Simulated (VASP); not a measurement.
# Si (P6/mmm) in VASP: notebook

The runs below take Si through single point, with PBE.

All numbers are computed with VASP 6.6.1; they aren't measurements. Logs are shortened: lines on timing, memory, paths and dates and some standing lists are left out, and cuts for length are marked.

**1. The cell of the first run**

Symmetry: P6/mmm, No. 191, hexagonal system. Conventional cell: a = 2.433 Å, b = 2.433 Å, c = 2.344 Å, α = 90.00°, β = 90.00°, γ = 120.00°. Within 3.1 Å of Si (site symmetry 6/mmm) lie 8 Si at 2.34 to 2.43 Å.

This isn't the form of Si at room conditions, which is diamond.

**2. Single point, PBE**

Contents of INCAR:

```
SYSTEM = Si
PREC     = Accurate       ! precision mode
ENCUT    = 500            ! plane-wave cutoff, eV
EDIFF    = 1E-6           ! SCF threshold, eV
ISMEAR   = 1              ! smearing method
SIGMA    = 0.05           ! smearing width, eV
LREAL    = .FALSE.        ! projectors in reciprocal space
LASPH    = .TRUE.         ! aspherical terms in the spheres
NELM     = 120            ! most SCF steps
ALGO     = Normal         ! electronic algorithm
ISIF     = 2              ! what is computed and relaxed
LWAVE    = .FALSE.        ! write WAVECAR
LCHARG   = .FALSE.        ! write CHGCAR
GGA      = PE             ! functional
NBANDS   = 8              ! bands
GGA_COMPAT= .FALSE.
```

Contents of KPOINTS:

```
regular mesh
0
G
  12 12 12
  0 0 0
```

Contents of POSCAR:

```
Si
1.0
    2.4334599381      0.0000000000      0.0000000000
   -1.2167299691      2.1074381255      0.0000000000
    0.0000000000      0.0000000000      2.3436047897
Si
1
Direct
    0.0000000000      0.0000000000      0.0000000000
```

Potentials or basis: VASP PAW PBE potentials, release 64 (Si).

Launch:

```bash
> cat potpaw_PBE.64/Si/POTCAR > POTCAR
> mpirun -np 1 vasp_std > vasp.out
```

OUTCAR:

```text
SYSTEM = Si
   PREC = Accurate
   ENCUT = 500
   EDIFF = 1E-6
   ISMEAR = 1
   LREAL = .FALSE.
   LASPH = .TRUE.
   NELM = 120
   ISIF = 2
   GGA = PE

 ion  position               nearest neighbor table
   1  0.000  0.000  0.000-

  LATTYP: Found a hexagonal cell.
 ALAT       =     2.4334599381
 C/A-ratio  =     0.9630751479

  Lattice vectors:

 A1 = (   2.4334599381,   0.0000000000,   0.0000000000)
 A2 = (  -1.2167299691,   2.1074381255,   0.0000000000)
 A3 = (   0.0000000000,   0.0000000000,   2.3436047897)

Analysis of symmetry for initial positions (statically):
=====================================================================
 Subroutine PRICEL returns:
 Original cell was already a primitive cell.

 Routine SETGRP: Setting up the symmetry group for a
 hexagonal supercell.

 Subroutine GETGRP returns: Found 24 space group operations
 (whereof 24 operations were pure point group operations)
 out of a pool of 24 trial point group operations.

The static configuration has the point symmetry D_6h.

Analysis of symmetry for dynamics (positions and initial velocities):
=====================================================================
 Subroutine PRICEL returns:
 Original cell was already a primitive cell.

 Routine SETGRP: Setting up the symmetry group for a
 hexagonal supercell.

 Subroutine GETGRP returns: Found 24 space group operations
 (whereof 24 operations were pure point group operations)
 out of a pool of 24 trial point group operations.

The dynamic configuration has the point symmetry D_6h.

 Subroutine INISYM returns: Found 24 space group operations
 (whereof 24 operations are pure point group operations),
 and found     1 'primitive' translations

----------------------------------------------------------------------------------------

                                     Primitive cell

  volume of cell :      12.0189

  direct lattice vectors                    reciprocal lattice vectors
     2.433459938  0.000000000  0.000000000     0.410937523  0.237254890  0.000000000
    -1.216729969  2.107438125  0.000000000     0.000000000  0.474509779  0.000000000
     0.000000000  0.000000000  2.343604790     0.000000000  0.000000000  0.426693103

  length of vectors
     2.433459938  2.433459938  2.343604790     0.474509779  0.474509779  0.426693103

  position of ions in fractional coordinates (direct lattice)
[... 78 lines left out ...]
   LREAL  =      F    real-space projection
   EDIFFG = 0.1E-04   stopping-criterion for IOM
   NSW    =      0    number of steps for IOM
   IBRION =     -1    ionic relax: 0-MD 1-quasi-New 2-CG
   NFREE  =      0    steps in history (QN), initial steepest desc. (CG)
   ISIF   =      2    stress and relaxation
   ISYM   =      2    0-nonsym 1-usesym 2-fastsym
   POTIM  = 0.5000    time-step for ionic-motion
   TEBEG  =    0.0;   TEEND  =   0.0 temperature during run
   PSTRESS=    0.0 pullay stress
   NELECT =       4.0000    total number of electrons
   NUPDOWN=      -1.0000    fix difference up-down
   EMIN   =  10.00;   EMAX   =-10.00  energy-range for DOS
   EFERMI =   0.00;   METHOD = LEGACY
   ISMEAR =     1;   SIGMA  =   0.05  broadening in eV -4-tet -1-fermi 0-gaus
   EFERMI_NEDOS =   21; number of points for ismear=-14 and -15
   IALGO  =     38    algorithm
   IMIX   =      4    mixing-type and parameters
     AMIX     =   0.40;   BMIX     =  1.00
     AMIX_MAG =   1.60;   BMIX_MAG =  1.00
  volume/ion in A,a.u.               =      12.02        81.11
  Fermi-wavevector in a.u.,A,eV,Ry     =   1.134507  2.143907 17.512130  1.287105
  Thomas-Fermi vector in A             =   2.271211
   LORBIT       =      0    0 simple, 1 ext, 2 COOP (PROOUT), +10 PAW based schemes
   GGA     = PE    functional components
   LHFCALC =     F    Hartree Fock is set to
   AEXX    =    0.0000 exact exchange contribution
   IVDW    =     0    specifies the selected vdW correction
   LEPSILON=     F    determine dielectric tensor
   LRPA    =     F    only Hartree local field effects (RPA)
 non-spin polarized calculation
 Methfessel and Paxton  Order N= 1 SIGMA  =   0.05
  energy-cutoff  :      500.00
  volume of cell :       12.02
 maximum number of plane-waves:       320
 NGX is ok and might be reduce to    18

 number of electron       4.0000000 magnetization

 Free energy of the ion-electron system (eV)
  ---------------------------------------------------
  ext. energy  EPLUGINS =         0.00000000
  ---------------------------------------------------
  free energy    TOTEN  =        -4.79922626 eV

  energy without entropy =       -4.79922675  energy(sigma->0) =       -4.79922642

 E-fermi :  12.4056     XC(G=0): -11.8940

 val. band max:       12.3758399841   @ k =   0.3333   0.2500   0.5000
 cond. band min:      12.4152873309   @ k =   0.4167   0.0833   0.4167
 fundamental gap:      0.0394473467
 Fermi energy:        12.4056015580

 k-point     1 :       0.0000    0.0000    0.0000
  band No.  band energies     occupation
      1      -3.5693      2.00000
      2      19.8305      0.00000
      3      21.1686      0.00000
      4      25.7654      0.00000
      5      25.7654      0.00000
      6      25.8751      0.00000
      7      25.8751      0.00000
      8      31.7613      0.00000
[... 243 lines left out ...]
 k-point    24 :       0.3333   -0.0000    0.0833
  band No.  band energies     occupation
      1       0.2023      2.00000
      2      10.5068      2.00000
      3      19.1612      0.00000
      4      19.9245      0.00000
      5      23.1597      0.00000
      6      30.3234      0.00000
      7      31.3121      0.00000
      8      37.4252      0.00000

 [... further k-points ...]

------------------------ aborting loop because EDIFF is reached ----------------------------------------

  FORCE on cell =-STRESS in cart. coord.  units (eV):
  Direction    XX          YY          ZZ          XY          YZ          ZX
  --------------------------------------------------------------------------------------
  -------------------------------------------------------------------------------------
  Total        2.9892392      2.9892392      2.9880175     -0.0000000     -0.0000000      0.0000000
  in kB      398.4812023    398.4812023    398.3183508     -0.0000000     -0.0000000      0.0000000
  external PRESSURE =     398.4269185 kB  Pullay stress =       0.0000000 kB

 VOLUME and BASIS-vectors are now :
 -----------------------------------------------------------------------------
  energy-cutoff  :      500.00
  volume of cell :       12.02
      direct lattice vectors                 reciprocal lattice vectors
     2.433459938  0.000000000  0.000000000     0.410937523  0.237254890  0.000000000
    -1.216729969  2.107438125  0.000000000     0.000000000  0.474509779  0.000000000
     0.000000000  0.000000000  2.343604790     0.000000000  0.000000000  0.426693103

 POSITION                                       TOTAL-FORCE (eV/Angst)
 -----------------------------------------------------------------------------------
      0.00000      0.00000      0.00000        -0.000000      0.000000      0.000000
 -----------------------------------------------------------------------------------
    total drift:                               -0.000000      0.000000      0.000000

  FREE ENERGIE OF THE ION-ELECTRON SYSTEM (eV)
  ---------------------------------------------------
  free  energy   TOTEN  =        -4.7992262627 eV

  energy  without entropy=       -4.7992267475  energy(sigma->0) =       -4.79922642
```

OSZICAR:

```text
N       E                     dE             d eps       ncg     rms          rms(c)
DAV:   1    -0.247536128576E+01   -0.24754E+01   -0.19153E+03  2384   0.375E+02
DAV:   2    -0.480425115488E+01   -0.23289E+01   -0.22569E+01  3216   0.302E+01
DAV:   3    -0.481467858825E+01   -0.10427E-01   -0.10426E-01  2392   0.209E+00
DAV:   4    -0.481468616954E+01   -0.75813E-05   -0.75808E-05  3480   0.577E-02
DAV:   5    -0.481468616988E+01   -0.34026E-09   -0.13507E-08  2392   0.415E-04    0.427E+00
DAV:   6    -0.480539798291E+01    0.92882E-02   -0.51352E-04  2720   0.166E-01    0.248E+00
DAV:   7    -0.479923300802E+01    0.61650E-02   -0.15400E-03  2392   0.285E-01    0.182E-01
DAV:   8    -0.479922630423E+01    0.67038E-05   -0.30364E-05  3040   0.337E-02    0.476E-02
DAV:   9    -0.479922626267E+01    0.41564E-07   -0.15345E-06  2608   0.877E-03
   1 F= -.47992263E+01 E0= -.47992264E+01  d E =0.484823E-06
```

stdout:

```text
POSCAR found type information on POSCAR Si
 POSCAR found :  1 types and       1 ions
 scaLAPACK will be used
 LDA part: xc-table for (Slater+PW92), standard interpolation
 POSCAR, INCAR and KPOINTS ok, starting setup
 FFT: planning ... GRIDC
 FFT: planning ... GRID_SOFT
 FFT: planning ... GRID
 WAVECAR not read
 entering main loop
```

Run time: 5.9 s. Hardware: 1 thread of Intel Xeon Platinum 8259CL at 2.50GHz (Skylake/Cascade Lake), shared host; peak memory 0.12 GiB.

Results:

| Item | Value |
| --- | --- |
| Free energy | -4.7992 eV |
| Pressure | 39.8 GPa |
| Band gap on the k mesh | zero (bands 2 and 3 overlap by 12.66 eV) |

Caveat: the cell stands under pressure.

**3. Single point, PBE**

This run uses another cell than the first one, of 12.52 Å³/atom.

Contents of INCAR:

```
SYSTEM = Si
  PREC = Accurate
  ENCUT = 500
  EDIFF = 1E-6
  ISMEAR = 1
  SIGMA = 0.05
  LREAL = .FALSE.
  LASPH = .TRUE.
  NELM = 120
  ALGO = Normal
  ISIF = 2
  LWAVE = .FALSE.
  LCHARG = .TRUE.
  GGA = PE
  LELF = .TRUE.
  LVHAR = .TRUE.
  NBANDS = 8
  GGA_COMPAT = .FALSE.
```

Contents of KPOINTS:

```
Automatic mesh
0
G
  12 12 12
  0 0 0
```

Contents of POSCAR:

```
Si
1.0
    2.4675006859      0.0000000000      0.0000000000
   -1.2337503429      2.1369182778      0.0000000000
    0.0000000000      0.0000000000      2.3747147588
Si
1
Direct
    0.0000000000      0.0000000000      0.0000000000
```

Potentials or basis: VASP PAW PBE potentials, release 64 (Si).

Launch:

```bash
> cat potpaw_PBE.64/Si/POTCAR > POTCAR
> mpirun -np 1 vasp_std > vasp.out
```

OUTCAR:

```text
SYSTEM = Si
   PREC = Accurate
   ENCUT = 500
   EDIFF = 1E-6
   ISMEAR = 1
   LREAL = .FALSE.
   LASPH = .TRUE.
   NELM = 120
   ISIF = 2
   GGA = PE

 ion  position               nearest neighbor table
   1  0.000  0.000  0.000-

  LATTYP: Found a hexagonal cell.
 ALAT       =     2.4675006859
 C/A-ratio  =     0.9623967978

  Lattice vectors:

 A1 = (   2.4675006859,   0.0000000000,   0.0000000000)
 A2 = (  -1.2337503429,   2.1369182778,   0.0000000000)
 A3 = (   0.0000000000,   0.0000000000,   2.3747147588)

Analysis of symmetry for initial positions (statically):
=====================================================================
 Subroutine PRICEL returns:
 Original cell was already a primitive cell.

 Routine SETGRP: Setting up the symmetry group for a
 hexagonal supercell.

 Subroutine GETGRP returns: Found 24 space group operations
 (whereof 24 operations were pure point group operations)
 out of a pool of 24 trial point group operations.

The static configuration has the point symmetry D_6h.

Analysis of symmetry for dynamics (positions and initial velocities):
[... 160 lines left out ...]
 val. band max:       11.7872680102   @ k =   0.3333   0.2500   0.4167
 cond. band min:      11.9642936949   @ k =   0.1667   0.1667   0.2500
 fundamental gap:      0.1770256847
 Fermi energy:        11.7930846408

 k-point     1 :       0.0000    0.0000    0.0000
  band No.  band energies     occupation
      1      -3.7677      2.00000
      2      19.2133      0.00000
      3      20.2826      0.00000
      4      24.5982      0.00000
      5      24.5982      0.00000
      6      25.0708      0.00000
      7      25.0708      0.00000
      8      30.8553      0.00000
[... 243 lines left out ...]
 k-point    24 :       0.3333   -0.0000    0.0833
  band No.  band energies     occupation
      1      -0.0973      2.00000
      2       9.9437      2.00000
      3      18.5032      0.00000
      4      19.0465      0.00000
      5      22.2634      0.00000
      6      29.2420      0.00000
      7      30.2098      0.00000
      8      36.2596      0.00000

 [... further k-points ...]

------------------------ aborting loop because EDIFF is reached ----------------------------------------

  FORCE on cell =-STRESS in cart. coord.  units (eV):
  Direction    XX          YY          ZZ          XY          YZ          ZX
  --------------------------------------------------------------------------------------
  -------------------------------------------------------------------------------------
  Total        2.3359860      2.3359860      2.3313190      0.0000000      0.0000000      0.0000000
  in kB      298.8988013    298.8988013    298.3016347      0.0000000      0.0000000      0.0000000
  external PRESSURE =     298.6997458 kB  Pullay stress =       0.0000000 kB

 VOLUME and BASIS-vectors are now :
 -----------------------------------------------------------------------------
  energy-cutoff  :      500.00
  volume of cell :       12.52
      direct lattice vectors                 reciprocal lattice vectors
     2.467500686  0.000000000  0.000000000     0.405268378  0.233981807  0.000000000
    -1.233750343  2.136918278  0.000000000     0.000000000  0.467963614  0.000000000
     0.000000000  0.000000000  2.374714759     0.000000000  0.000000000  0.421103207

 POSITION                                       TOTAL-FORCE (eV/Angst)
 -----------------------------------------------------------------------------------
      0.00000      0.00000      0.00000         0.000000      0.000000      0.000000
 -----------------------------------------------------------------------------------
    total drift:                               -0.000000      0.000000      0.000000

  FREE ENERGIE OF THE ION-ELECTRON SYSTEM (eV)
  ---------------------------------------------------
  free  energy   TOTEN  =        -4.9080677158 eV

  energy  without entropy=       -4.9078586997  energy(sigma->0) =       -4.90799804
```

stdout:

```text
POSCAR found type information on POSCAR Si
 POSCAR found :  1 types and       1 ions
 scaLAPACK will be used
 LDA part: xc-table for (Slater+PW92), standard interpolation
 POSCAR, INCAR and KPOINTS ok, starting setup
 FFT: planning ... GRIDC
 FFT: planning ... GRID_SOFT
 FFT: planning ... GRID
 WAVECAR not read
 entering main loop
```

Wall time 6.1 s (1 thread of Intel Xeon Platinum 8259CL at 2.50GHz (Skylake/Cascade Lake), shared host); peak memory 0.12 GiB.

What came out:

```yaml
Free_energy: -4.9081 eV
Pressure: 29.9 GPa
Band_gap_on_the_k_mesh: zero (bands 2 and 3 overlap by 12.69 eV)
```

Caveat: the cell stands under pressure.

(Part 1 of 2 ends here.)

The gap in the log of VASP goes by the Fermi energy; the results here count the filled bands.